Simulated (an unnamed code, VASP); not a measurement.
One calculation of Ge2Sb, two programs

```
CELL_PARAMETERS angstrom
-1.74682 1.74682 5.68368
1.74682 -1.74682 5.68368
1.74682 1.74682 -5.68368
ATOMIC_POSITIONS crystal
Ge 0.34000 0.34000 0.00000
Ge 0.66000 0.66000 0.00000
Sb 0.00000 0.00000 0.00000
```

Alike in both runs: task single point; functional PBE; k mesh 8 × 8 × 8; occupations gaussian, width 0.1 eV; no spin polarisation.

|  | VASP | unnamed code |
| --- | --- | --- |
| version | VASP 6.6.1 | unnamed code |
| potentials or method | VASP PAW PBE potentials, release 64 (Ge_d, Sb) | scalar-relativistic, plane waves, PAW |
| plane-wave cutoff (eV) | 520 | 420 |
| valence electrons in the cell | 33 | 43 |

The unnamed code gave:

```
gap on the k mesh at the Fermi level (eV)                     : none
pressure (GPa)                                                : -1.2
traceless stress, the component that is largest in VASP (GPa) : -1.54
rms of the force components (eV/Å)                            : 0.111
```

Q: Which values does VASP return?

A: gap on the k mesh at the Fermi level (eV): none; pressure (GPa): -1.4; traceless stress, the component that is largest in VASP (GPa): -1.53; rms of the force components (eV/Å): 0.109.

Atom by atom the forces differ by 0.002 eV/Å (rms over components). A gap of «none» marks a metal or a gap that the smearing closes. With one functional, cell and mesh, what is left measures potentials, basis and numerics. VASP's potentials hold 33 valence electrons a cell and the unnamed code's 43, so a difference there can come from the potentials and not from the codes.

Spin-orbit coupling is off throughout.

How long it took:

- unnamed code: 5.7 s of wall time on 1 thread of an Arm Neoverse V2, started by `dft run input.yaml --threads 1 --pin off --max-ram 2560MiB --backend cpu --events-out ev --progress --plain --runs-dir out`.

Each run was timed once on a shared host, so it is rough. A run may also have computed things that aren't shown. The unnamed code was a development build. These times show the scale of the cost.
